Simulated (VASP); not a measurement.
# ZrAl3B3N (P-6m2) in VASP: relaxation of cell and atoms with PBE

Aim: the relaxation of cell and atoms of ZrAl3B3N with PBE.

All numbers are computed with VASP 6.6.1; they aren't measurements. Logs are shortened: lines on timing, memory, paths and dates and some standing lists are left out, and cuts for length are marked.

## Step 1: The cell of the first run

The structure is hexagonal, space group P-6m2 (No. 187). Conventional cell: a = 4.098 Å, b = 4.098 Å, c = 7.400 Å, α = 90.00°, β = 90.00°, γ = 120.00°. Within 3.1 Å of Zr (site symmetry -6m2) lie 3 N at 2.37 Å and 2 Al at 2.59 Å and 6 B at 2.60 Å. Within 3.1 Å of Al (site symmetry -6m2) lie 5 B at 2.37 to 2.61 Å and 6 Al at 2.61 Å. Within 2.9 Å of Al (site symmetry 3m) lie 4 Al at 2.21 to 2.61 Å and 1 Zr at 2.59 Å and 6 B at 2.61 to 2.80 Å. B (site symmetry 3m) has 1 N at 1.09 Å within 1.5 Å. Within 3.1 Å of B (site symmetry -6m2) lie 9 Al at 2.37 to 2.61 Å. Within 1.5 Å of N (site symmetry -6m2) lie 2 B at 1.09 Å.

The cell was generated, and may not be a known phase.

## Step 2: Relaxation of cell and atoms, PBE

File INCAR:

```
PREC = Accurate ; ENCUT = 600
EDIFF = 1E-6 ; ISMEAR = 0
SIGMA = 0.15 ; LREAL = False
LASPH = True ; NELM = 100
ALGO = Normal ; ISIF = 3
LWAVE = False ; LCHARG = False
GGA = PE ; IBRION = 2
NSW = 36 ; EDIFFG = -0.08
```

File KPOINTS:

```
regular mesh
0
Gamma
  3 3 2
```

File POSCAR:

```
ZrAl3B3N
1.0
    4.0982809600      0.0000000000      0.0000000000
   -2.0491404800      3.5492154200      0.0000000000
    0.0000000000      0.0000000000      7.3999036400
Zr Al B N
1 3 3 1
Direct
    0.3333333300      0.6666666700      0.5000000000
    0.0000000000      0.0000000000      0.0000000000
    0.3333333300      0.6666666700      0.8503434900
    0.3333333300      0.6666666700      0.1496565100
    0.0000000000      0.0000000000      0.3528466200
    0.0000000000      0.0000000000      0.6471533800
    0.6666666700      0.3333333300      0.0000000000
    0.0000000000      0.0000000000      0.5000000000
```

Potentials or basis: VASP PAW PBE potentials, release 64 (Zr_sv, Al, B, N).

On the command line:

```bash
cat potpaw_PBE.64/Zr_sv/POTCAR potpaw_PBE.64/Al/POTCAR potpaw_PBE.64/B/POTCAR potpaw_PBE.64/N/POTCAR > POTCAR
mpirun -np 1 vasp_std > vasp.out
```

OUTCAR:

```text
PREC = Accurate
   ENCUT = 600
   EDIFF = 1E-6
   ISMEAR = 0
   LREAL = False
   LASPH = True
   NELM = 100
   ISIF = 3
   GGA = PE
   IBRION = 2
   NSW = 36
   EDIFFG = -0.08

 ion  position               nearest neighbor table
   1  0.333  0.667  0.500-   8 2.37   8 2.37   8 2.37   3 2.59   4 2.59   5 2.60   6 2.60   6 2.60
                             5 2.60   6 2.60   5 2.60
   2  0.000  0.000  0.000-   7 2.37   7 2.37   7 2.37   5 2.61   6 2.61   3 2.61   4 2.61   3 2.61
                             4 2.61   3 2.61   4 2.61
   3  0.333  0.667  0.850-   4 2.21   1 2.59   7 2.61   2 2.61   7 2.61   2 2.61   2 2.61   7 2.61

   4  0.333  0.667  0.150-   3 2.21   1 2.59   7 2.61   2 2.61   7 2.61   2 2.61   2 2.61   7 2.61

   5  0.000  0.000  0.353-   8 1.09   1 2.60   1 2.60   1 2.60   2 2.61
   6  0.000  0.000  0.647-   8 1.09   1 2.60   1 2.60   1 2.60   2 2.61
   7  0.667  0.333  0.000-   2 2.37   2 2.37   2 2.37   4 2.61   3 2.61   4 2.61   3 2.61   4 2.61
                             3 2.61
   8  0.000  0.000  0.500-   5 1.09   6 1.09   1 2.37   1 2.37   1 2.37

  LATTYP: Found a hexagonal cell.
 ALAT       =     4.0982809600
 C/A-ratio  =     1.8056115996

  Lattice vectors:

 A1 = (   4.0982809600,   0.0000000000,   0.0000000000)
 A2 = (  -2.0491404800,   3.5492154200,   0.0000000000)
 A3 = (   0.0000000000,   0.0000000000,   7.3999036400)

Analysis of symmetry for initial positions (statically):
=====================================================================
 Subroutine PRICEL returns:
 Original cell was already a primitive cell.

 Routine SETGRP: Setting up the symmetry group for a
 hexagonal supercell.

 Subroutine GETGRP returns: Found 12 space group operations
 (whereof 12 operations were pure point group operations)
 out of a pool of 24 trial point group operations.

The static configuration has the point symmetry D_3h.

Analysis of symmetry for dynamics (positions and initial velocities):
=====================================================================
 Subroutine PRICEL returns:
 Original cell was already a primitive cell.

 Routine SETGRP: Setting up the symmetry group for a
 hexagonal supercell.

 Subroutine GETGRP returns: Found 12 space group operations
 (whereof 12 operations were pure point group operations)
 out of a pool of 24 trial point group operations.

The dynamic configuration has the point symmetry D_3h.

 Subroutine INISYM returns: Found 12 space group operations
 (whereof 12 operations are pure point group operations),
 and found     1 'primitive' translations

----------------------------------------------------------------------------------------

                                     Primitive cell

  volume of cell :     107.6366

  direct lattice vectors                    reciprocal lattice vectors
     4.098280960  0.000000000  0.000000000     0.244004745  0.140876205  0.000000000
    -2.049140480  3.549215420  0.000000000     0.000000000  0.281752411  0.000000000
     0.000000000  0.000000000  7.399903640     0.000000000  0.000000000  0.135136895

  length of vectors
     4.098280960  4.098280957  7.399903640     0.281752410  0.281752411  0.135136895

  position of ions in fractional coordinates (direct lattice)
     0.333333330  0.666666670  0.500000000
     0.000000000  0.000000000  0.000000000
     0.333333330  0.666666670  0.850343490
     0.333333330  0.666666670  0.149656510
     0.000000000  0.000000000  0.352846620
     0.000000000  0.000000000  0.647153380
     0.666666670  0.333333330  0.000000000
     0.000000000  0.000000000  0.500000000

  ion indices of the primitive-cell ions
   primitive index   ion index
                 1           1
                 2           2
                 3           3
                 4           4
                 5           5
                 6           6
                 7           7
                 8           8

----------------------------------------------------------------------------------------

 KPOINTS: regular mesh

Automatic generation of k-mesh.
 Grid dimensions read from file:
 generate k-points for:    3    3    2

 Generating k-lattice:

  Cartesian coordinates                     Fractional coordinates (reciprocal lattice)
     0.081334915  0.046958735  0.000000000     0.333333333  0.000000000  0.000000000
     0.000000000  0.093917470  0.000000000     0.000000000  0.333333333  0.000000000
     0.000000000  0.000000000  0.067568447     0.000000000  0.000000000  0.500000000

  Length of vectors
     0.093917470  0.093917470  0.067568447

  Shift w.r.t. Gamma in fractional coordinates (k-lattice)
     0.000000000  0.000000000  0.000000000

 Subroutine IBZKPT returns following result:
 ===========================================

 Found      6 irreducible k-points:

 Following reciprocal coordinates:
            Coordinates               Weight
  0.000000  0.000000  0.000000      1.000000
  0.333333  0.000000  0.000000      6.000000
  0.333333  0.333333  0.000000      2.000000
  0.000000  0.000000  0.500000      1.000000
  0.333333  0.000000  0.500000      6.000000
  0.333333  0.333333  0.500000      2.000000
   k-points           NKPTS =      6   k-points in BZ     NKDIM =      6   number of bands    NBANDS=     22
   number of dos      NEDOS =    301   number of ions     NIONS =      8
   total plane-waves  NPLWV =  77760
   dimension x,y,z NGX =    36 NGY =   36 NGZ =   60
   dimension x,y,z NGXF=    72 NGYF=   72 NGZF=  120
   ions per type =               1   3   3   1
   NGX,Y,Z   is equivalent  to a cutoff of  14.60, 14.60, 13.48 a.u.
   NGXF,Y,Z  is equivalent  to a cutoff of  29.21, 29.21, 26.96 a.u.
 SYSTEM =  unknown system
   PREC   = accura    normal or accurate (medium, high low for compatibility)
   ISTART =      0    job   : 0-new  1-cont  2-samecut
   ICHARG =      2    charge: 1-file 2-atom 10-const
   ISPIN  =      1    spin polarized calculation?
   LNONCOLLINEAR =      F non collinear calculations
   LSORBIT =      F    spin-orbit coupling
   LASPH  =      T    aspherical Exc in radial PAW
   ENCUT  =  600.0 eV  44.10 Ry    6.64 a.u.   8.19  8.19 14.78*2*pi/ulx,y,z
   NELM   =    100;   NELMIN=  2; NELMDL= -5     # of ELM steps
   EDIFF  = 0.1E-05   stopping-criterion for ELM
   LREAL  =      F    real-space projection
   EDIFFG = -.8E-01   stopping-criterion for IOM
   NSW    =     36    number of steps for IOM
   IBRION =      2    ionic relax: 0-MD 1-quasi-New 2-CG
   NFREE  =      1    steps in history (QN), initial steepest desc. (CG)
   ISIF   =      3    stress and relaxation
   ISYM   =      2    0-nonsym 1-usesym 2-fastsym
   POTIM  = 0.5000    time-step for ionic-motion
   TEBEG  =    0.0;   TEEND  =   0.0 temperature during run
   PSTRESS=    0.0 pullay stress
   NELECT =      35.0000    total number of electrons
   NUPDOWN=      -1.0000    fix difference up-down
   EMIN   =  10.00;   EMAX   =-10.00  energy-range for DOS
   EFERMI =   0.00;   METHOD = LEGACY
   ISMEAR =     0;   SIGMA  =   0.15  broadening in eV -4-tet -1-fermi 0-gaus
   EFERMI_NEDOS =   21; number of points for ismear=-14 and -15
   IALGO  =     38    algorithm
   IMIX   =      4    mixing-type and parameters
     AMIX     =   0.40;   BMIX     =  1.00
     AMIX_MAG =   1.60;   BMIX_MAG =  1.00
  volume/ion in A,a.u.               =      13.45        90.80
  Fermi-wavevector in a.u.,A,eV,Ry     =   1.125756  2.127370 17.243014  1.267326
  Thomas-Fermi vector in A             =   2.262434
   LORBIT       =      0    0 simple, 1 ext, 2 COOP (PROOUT), +10 PAW based schemes
   GGA     = PE    functional components
   LHFCALC =     F    Hartree Fock is set to
   AEXX    =    0.0000 exact exchange contribution
   IVDW    =     0    specifies the selected vdW correction
   LEPSILON=     F    determine dielectric tensor
   LRPA    =     F    only Hartree local field effects (RPA)
 conjugate gradient relaxation of ions
 non-spin polarized calculation
 Gauss-broadening in eV      SIGMA  =   0.15
  energy-cutoff  :      600.00
  volume of cell :      107.64
 maximum number of plane-waves:      3606
 NGX is ok and might be reduce to    36

--------------------------------------- Ionic step        1  -------------------------------------------

 number of electron      35.0000002 magnetization

 Free energy of the ion-electron system (eV)
  ---------------------------------------------------
  ext. energy  EPLUGINS =         0.00000000
  ---------------------------------------------------
  free energy    TOTEN  =       -38.43407266 eV

  energy without entropy =      -38.38951159  energy(sigma->0) =      -38.41179213

------------------------ aborting loop because EDIFF is reached ----------------------------------------

  FORCE on cell =-STRESS in cart. coord.  units (eV):
  Direction    XX          YY          ZZ          XY          YZ          ZX
  --------------------------------------------------------------------------------------
  -------------------------------------------------------------------------------------
  Total       -4.0481832     -4.0481832     76.0561845      0.0000000     -0.0000000      0.0000000
  in kB      -60.2574282    -60.2574281   1132.1004526      0.0000000     -0.0000000      0.0000000
  external PRESSURE =     337.1951988 kB  Pullay stress =       0.0000000 kB
[... 107 lines left out ...]
  FREE ENERGIE OF THE ION-ELECTRON SYSTEM (eV)
  ---------------------------------------------------
  free  energy   TOTEN  =       -40.1104477967 eV

  energy  without entropy=      -40.0458505512  energy(sigma->0) =      -40.07814917

 E-fermi :   4.8532     XC(G=0):  -9.5422

 val. band max:        4.8438541036   @ k =   0.3333   0.0000   0.0000
 cond. band min:       4.8722668475   @ k =   0.3333   0.3333   0.5000
 fundamental gap:      0.0284127439
 Fermi energy:         4.8531923685

 k-point     1 :       0.0000    0.0000    0.0000
  band No.  band energies     occupation
      1     -45.6215      2.00000
      2     -23.6538      2.00000
      3     -23.4554      2.00000
      4     -23.4554      2.00000
      5      -8.6842      2.00000
      6      -6.4055      2.00000
[... 124 lines left out ...]
      6      -3.6519      2.00000
[... 14 lines left out ...]
     21       5.7403      0.00000
     22       6.8568      0.00000

[... ionic steps 4 to 18 ...]

--------------------------------------- Ionic step       19  -------------------------------------------

 number of electron      34.9999997 magnetization

------------------------ aborting loop because EDIFF is reached ----------------------------------------

  FORCE on cell =-STRESS in cart. coord.  units (eV):
  Direction    XX          YY          ZZ          XY          YZ          ZX
  --------------------------------------------------------------------------------------
  -------------------------------------------------------------------------------------
  Total       -0.8286305     -0.8286305     -1.7116416      0.0000000      0.0000000      0.0000000
  in kB      -12.6487002    -12.6487002    -26.1274974      0.0000000      0.0000000      0.0000000
  external PRESSURE =     -17.1416326 kB  Pullay stress =       0.0000000 kB
[... 69 lines left out ...]
  energy  without entropy=      -47.8502067609  energy(sigma->0) =      -47.85956511

--------------------------------------- Ionic step       21  -------------------------------------------

 number of electron      34.9999998 magnetization

 Free energy of the ion-electron system (eV)
  ---------------------------------------------------
  ext. energy  EPLUGINS =         0.00000000
  ---------------------------------------------------
  free energy    TOTEN  =       -47.87072924 eV

  energy without entropy =      -47.85184318  energy(sigma->0) =      -47.86128621

 E-fermi :   7.9856     XC(G=0): -10.6663

 val. band max:        7.7056631766   @ k =   0.3333   0.0000   0.5000
 cond. band min:       8.0865837671   @ k =   0.3333   0.0000   0.0000
 fundamental gap:      0.3809205905
 Fermi energy:         7.9855580719

 k-point     1 :       0.0000    0.0000    0.0000
  band No.  band energies     occupation
      1     -41.5335      2.00000
      2     -19.7704      2.00000
      3     -19.7704      2.00000
      4     -19.5332      2.00000
      5     -11.2968      2.00000
      6      -3.8151      2.00000
[... 174 lines left out ...]
  FREE ENERGIE OF THE ION-ELECTRON SYSTEM (eV)
  ---------------------------------------------------
  free  energy   TOTEN  =       -47.8707292433 eV

  energy  without entropy=      -47.8518431813  energy(sigma->0) =      -47.86128621

 reached required accuracy - stopping structural energy minimisation
```

It took 9.3 min on 1 thread of AMD EPYC 7R13 (Zen 3), shared host; peak memory 0.26 GiB.

What came out:

| Item | Value |
| --- | --- |
| Free energy | -47.8707 eV |
| Relaxed volume | 12.98 Å³/atom |
| Relaxed cell | a = 3.736 Å, b = 3.736 Å, c = 8.590 Å, α = 90.00°, β = 90.00°, γ = 120.00° |
| Space group after relaxing (to 0.1 Å) | P-6m2 (No. 187) |
| Energy gained by relaxing | 1179.6 meV/atom |
| Ionic steps | 21 |
| Pressure after relaxing | -0.1 GPa |
| Largest force after relaxing | 0.056 eV/Å |
| Band gap on the k mesh | zero (an odd number of electrons rules out a gap without spin polarisation) |

Forces in eV/Å, atoms in the order of the input:
```
Zr   0.000  0.000  0.000
Al   0.000  0.000  0.000
Al   0.000  0.000 -0.056
Al   0.000  0.000  0.056
B    0.000  0.000  0.035
B    0.000  0.000 -0.035
B    0.000  0.000  0.000
N    0.000  0.000  0.000
```

The path:
```csv
step,energy change (eV),largest force (eV/Å),pressure (GPa),volume (Å³)
1,0.0000,31.2052,33.72,107.64
2,0.9124,12.4469,-1.39,149.43
3,-1.6764,6.8258,-6.93,143.85
4,-2.4274,5.0104,-9.04,141.15
5,-3.4972,2.5581,-12.73,134.63
6,-5.2853,1.9108,-16.30,121.37
7,-6.4762,3.0109,-13.65,114.56
8,-7.2119,3.0743,-8.85,111.11
9,-7.4252,2.0347,-4.89,109.38
10,-7.4345,1.4905,-3.03,108.71
11,-7.4372,1.5840,-3.71,108.95
12,-8.4415,1.0821,-3.80,105.20
13,-8.8221,1.6771,-2.01,102.71
14,-9.1545,1.2995,6.28,97.34
15,-9.2106,1.4943,3.16,99.01
16,-9.2113,1.4609,3.72,98.69
17,-9.4228,0.2036,1.48,102.31
18,-9.4269,0.2766,1.28,102.88
19,-9.4279,0.3116,-1.71,104.96
20,-9.4349,0.1328,-0.31,103.94
21,-9.4367,0.0563,-0.10,103.82
```

Final structure:
```xyz
8
Lattice="3.7358 0.0000 0.0000 -1.8679 3.2353 0.0000 0.0000 0.0000 8.5896" Properties=species:S:1:pos:R:3 pbc="T T T"
Zr    0.0000    2.1569    4.2948
Al    3.7358    0.0000    0.0000
Al    0.0000    2.1569    7.0386
Al    0.0000    2.1569    1.5511
B     3.7358    0.0000    2.8495
B     3.7358    0.0000    5.7401
B     1.8679    1.0784    0.0000
N     3.7358    0.0000    4.2948
```

Caveat: the k points lie up to 0.65 Å⁻¹ apart in the final cell, too coarse for converged energies and pressures of a metal; a cell axis changed by over 15 % at a fixed basis, so the end point is rough; an odd number of electrons without spin polarisation forces a metal; a magnetic or distorted state may lie lower; the relaxation stopped at a loose force limit of 0.08 eV/Å, so its end isn't a converged minimum.

The gap in the log of VASP goes by the Fermi energy; the results here count the filled bands.